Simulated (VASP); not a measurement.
# Si2Ge2H in VASP: single point with PBE+D3(BJ)

Aim: the single point of Si2Ge2H with PBE+D3(BJ).

Program: VASP 6.6.1. These are calculated values, not measurements. Logs are shortened: lines on timing, memory, paths and dates and some standing lists are left out, and cuts for length are marked.

### Step 1. The cell of the first run

The cell holds a slab with vacuum, 10 atoms: a = 7.841 Å, b = 7.841 Å, c = 18.588 Å, α = 90.00°, β = 90.00°, γ = 120.00°.

### Step 2. Single point, PBE+D3(BJ)

File INCAR:

```
  PREC = Accurate
  ENCUT = 410
  EDIFF = 1E-6
  ISMEAR = 0
  SIGMA = 0.1
  LREAL = F
  LASPH = T
  NELM = 120
  ALGO = Normal
  ISIF = 2
  LWAVE = F
  LCHARG = T
  LDIPOL = T
  IDIPOL = 3
  DIPOL = 0.5 0.5 0.246
  GGA = PE
  IVDW = 12
  LELF = T
  LVHAR = T
  LVACPOTAV = T
  NBANDS = 48
  GGA_COMPAT = F
  NELMDL = -8
```

File KPOINTS:

```
regular mesh
0
Gamma
  6 6 1
```

File POSCAR:

```
Si2Ge2H
1.0
    7.8413017966     -0.0000000001      0.0000000000
   -3.9206508982      6.7907665546      0.0000000000
    0.0000000000      0.0000000000     18.5880098198
Si Ge H
4 4 2
Direct
    0.1666666667      0.3333333333      0.2468263071
    0.1666666667      0.8333333333      0.2468263071
    0.6666666667      0.3333333333      0.2468263071
    0.6666666667      0.8333333333      0.2468263071
    0.3333333333      0.1666666667      0.2151924837
    0.3333333333      0.6666666667      0.2151924837
    0.8333333333      0.1666666667      0.2151924837
    0.8333333333      0.6666666667      0.2151924837
    0.6677191565      0.8322808435      0.3054662589
    0.8322808435      0.6677191565      0.3054662589
```

Potentials or basis: VASP PAW PBE potentials, release 64 (Si, Ge_d, H).

Command:

```sh
$ cat potpaw_PBE.64/Si/POTCAR potpaw_PBE.64/Ge_d/POTCAR potpaw_PBE.64/H/POTCAR > POTCAR
$ mpirun -np 1 vasp_std > vasp.out
```

OUTCAR:

```text
PREC = Accurate
   ENCUT = 410
   EDIFF = 1E-6
   ISMEAR = 0
   LREAL = F
   LASPH = T
   NELM = 120
   ISIF = 2
   GGA = PE
   IVDW = 12
   NELMDL = -8
 IVDW          = 12

 ion  position               nearest neighbor table
   1  0.167  0.333  0.247-   5 2.34   6 2.34   7 2.34
   2  0.167  0.833  0.247-   6 2.34   5 2.34   8 2.34
   3  0.667  0.333  0.247-   7 2.34   8 2.34   5 2.34
   4  0.667  0.833  0.247-   9 1.09   8 2.34   7 2.34   6 2.34
   5  0.333  0.167  0.215-   1 2.34   2 2.34   3 2.34
   6  0.333  0.667  0.215-   2 2.34   1 2.34   4 2.34
   7  0.833  0.167  0.215-   3 2.34   4 2.34   1 2.34
   8  0.833  0.667  0.215-  10 1.68   4 2.34   3 2.34   2 2.34
   9  0.668  0.832  0.305-   4 1.09
  10  0.832  0.668  0.305-   8 1.68

  LATTYP: Found a hexagonal cell.
 ALAT       =     7.8413017966
 C/A-ratio  =     2.3705260047

  Lattice vectors:

 A1 = (   7.8413017966,  -0.0000000001,   0.0000000000)
 A2 = (  -3.9206508982,   6.7907665546,   0.0000000000)
 A3 = (   0.0000000000,   0.0000000000,  18.5880098198)

Analysis of symmetry for initial positions (statically):
=====================================================================
 Subroutine PRICEL returns:
 Original cell was already a primitive cell.

 Routine SETGRP: Setting up the symmetry group for a
 hexagonal supercell.

 Subroutine GETGRP returns: Found  2 space group operations
 (whereof  1 operations were pure point group operations)
 out of a pool of 24 trial point group operations.

The static configuration has the point symmetry C_1 .
 The point group associated with its full space group is C_1h.

Analysis of symmetry for dynamics (positions and initial velocities):
=====================================================================
 Subroutine PRICEL returns:
 Original cell was already a primitive cell.

 Routine SETGRP: Setting up the symmetry group for a
 hexagonal supercell.

 Subroutine GETGRP returns: Found  2 space group operations
 (whereof  1 operations were pure point group operations)
 out of a pool of 24 trial point group operations.

The dynamic configuration has the point symmetry C_1 .
 The point group associated with its full space group is C_1h.

 Subroutine INISYM returns: Found  2 space group operations
 (whereof  1 operations are pure point group operations),
 and found     1 'primitive' translations

----------------------------------------------------------------------------------------

[... 110 lines left out ...]
   EFERMI =   0.00;   METHOD = LEGACY
   ISMEAR =     0;   SIGMA  =   0.10  broadening in eV -4-tet -1-fermi 0-gaus
   EFERMI_NEDOS =   21; number of points for ismear=-14 and -15
   IALGO  =     38    algorithm
   IMIX   =      4    mixing-type and parameters
     AMIX     =   0.40;   BMIX     =  1.00
     AMIX_MAG =   1.60;   BMIX_MAG =  1.00
  volume/ion in A,a.u.               =      98.98       667.94
  Fermi-wavevector in a.u.,A,eV,Ry     =   0.689666  1.303280  6.471463  0.475639
  Thomas-Fermi vector in A             =   1.770815
   LORBIT       =      0    0 simple, 1 ext, 2 COOP (PROOUT), +10 PAW based schemes
   GGA     = PE    functional components
   LHFCALC =     F    Hartree Fock is set to
   AEXX    =    0.0000 exact exchange contribution
   IVDW    =    12    specifies the selected vdW correction
   LEPSILON=     F    determine dielectric tensor
   LRPA    =     F    only Hartree local field effects (RPA)
 non-spin polarized calculation
 Gauss-broadening in eV      SIGMA  =   0.10
  energy-cutoff  :      410.00
  volume of cell :      989.78
 maximum number of plane-waves:     18717
 NGX is ok and might be reduce to    54
   NGX = 25   NGY = 25   NGZ = 61

 dipolmoment           0.000000      0.000000     -0.000001 electrons x Angstroem

 number of electron      73.9999922 magnetization

 dipolmoment           0.000000      0.000000      0.024085 electrons x Angstroem

 Free energy of the ion-electron system (eV)
  ---------------------------------------------------
  ext. energy  EPLUGINS =         0.00000000
  ---------------------------------------------------
  free energy    TOTEN  =       -38.27507120 eV

  energy without entropy =      -38.27301352  energy(sigma->0) =      -38.27404236

 E-fermi :  -2.6452     XC(G=0):  -2.4372

 val. band max:       -2.7601561336   @ k =   0.1667   0.1667   0.0000
 cond. band min:      -2.5409481663   @ k =   0.0000   0.0000   0.0000
 fundamental gap:      0.2192079673
 Fermi energy:        -2.6452373192

 k-point     1 :       0.0000    0.0000    0.0000
  band No.  band energies     occupation
      1     -27.2105      2.00000
      2     -27.1799      2.00000
      3     -27.1625      2.00000
      4     -27.1435      2.00000
      5     -27.1313      2.00000
      6     -27.0134      2.00000
[... 652 lines left out ...]
     47       1.2609      0.00000
     48       1.3452      0.00000

------------------------ aborting loop because EDIFF is reached ----------------------------------------

 Edisp (eV)   -1.40850

 E8    (eV) :    -0.6306

  FORCE on cell =-STRESS in cart. coord.  units (eV):
  Direction    XX          YY          ZZ          XY          YZ          ZX
  --------------------------------------------------------------------------------------
  -------------------------------------------------------------------------------------
  Total       2.13204     2.87440    18.71131     0.64291    -0.46701     0.80889
  in kB       3.45116     4.65284    30.28830     1.04068    -0.75596     1.30937
  external pressure =       12.80 kB  Pullay stress =        0.00 kB

 VOLUME and BASIS-vectors are now :
 -----------------------------------------------------------------------------
  energy-cutoff  :      410.00
  volume of cell :      989.78
      direct lattice vectors                 reciprocal lattice vectors
     7.841301797 -0.000000000  0.000000000     0.127529845  0.073629390  0.000000000
    -3.920650898  6.790766555  0.000000000     0.000000000  0.147258780  0.000000000
     0.000000000  0.000000000 18.588009820     0.000000000  0.000000000  0.053798121

 POSITION                                       TOTAL-FORCE (eV/Angst)
 -----------------------------------------------------------------------------------
      0.00000      2.26359      4.58801        -0.044219      0.025530     -0.053167
     -1.96033      5.65897      4.58801         0.846047      0.122692     -0.163898
      3.92065      2.26359      4.58801         0.316769     -0.794044     -0.163898
      1.96033      5.65897      4.58801        -0.586327      0.338516    -16.689662
      1.96033      1.13179      4.00000        -0.081879      0.047273     -0.141190
     -0.00000      4.52718      4.00000        -0.749584     -0.184566     -0.308605
      5.88098      1.13179      4.00000        -0.214953      0.741442     -0.308605
      3.92065      4.52718      4.00000         0.218755     -0.126299      0.478545
      1.97270      5.65182      5.67801         0.160156     -0.092466     17.691163
      3.90827      4.53432      5.67801         0.135235     -0.078078     -0.340685
 -----------------------------------------------------------------------------------
    total drift:                               -0.000060      0.000030     -0.000290

  FREE ENERGIE OF THE ION-ELECTRON SYSTEM (eV)
  ---------------------------------------------------
  free  energy   TOTEN  =       -39.6835731389 eV

  energy  without entropy=      -39.6815154555  energy(sigma->0) =      -39.68254430

 vacuum level on the upper side and lower side of the slab         1.756         1.674
```

stdout:

```text
POSCAR found type information on POSCAR SiGeH
 POSCAR found :  3 types and      10 ions
 scaLAPACK will be used
 LDA part: xc-table for (Slater+PW92), standard interpolation
 POSCAR, INCAR and KPOINTS ok, starting setup
 FFT: planning ... GRIDC
 FFT: planning ... GRID_SOFT
 FFT: planning ... GRID
 WAVECAR not read
 entering main loop
 -----------------------------------------------------------------------------
|                                                                             |
|           W    W    AA    RRRRR   N    N  II  N    N   GGGG   !!!           |
|           W    W   A  A   R    R  NN   N  II  NN   N  G    G  !!!           |
|           W    W  A    A  R    R  N N  N  II  N N  N  G       !!!           |
|           W WW W  AAAAAA  RRRRR   N  N N  II  N  N N  G  GGG   !            |
|           WW  WW  A    A  R   R   N   NN  II  N   NN  G    G                |
|           W    W  A    A  R    R  N    N  II  N    N   GGGG   !!!           |
|                                                                             |
|     Did not find any points to average over, which means that no vacuum     |
|     field-free region was found. Please increase the size of  your cell     |
|     in the dimension of the dipole correction to obtain accurate            |
|     workfunction values.                                                    |
|                                                                             |
 -----------------------------------------------------------------------------
```

Wall time 33 min (1 thread of Intel Xeon 8259CL, shared host); peak memory 0.94 GiB.

What came out:

```
Free energy                : -39.6836 eV
Largest force              : 17.692 eV/Å
Band gap on the k mesh     : 0.22 eV (least direct gap 0.30 eV)
Dispersion energy per atom : -0.141 eV
```

Forces in eV/Å, atoms in the order of the input:
```
Si   -0.044   0.026  -0.053
Si    0.846   0.123  -0.164
Si    0.317  -0.794  -0.164
Si   -0.586   0.339 -16.690
Ge   -0.082   0.047  -0.141
Ge   -0.750  -0.185  -0.309
Ge   -0.215   0.741  -0.309
Ge    0.219  -0.126   0.479
H     0.160  -0.092  17.691
H     0.135  -0.078  -0.341
```
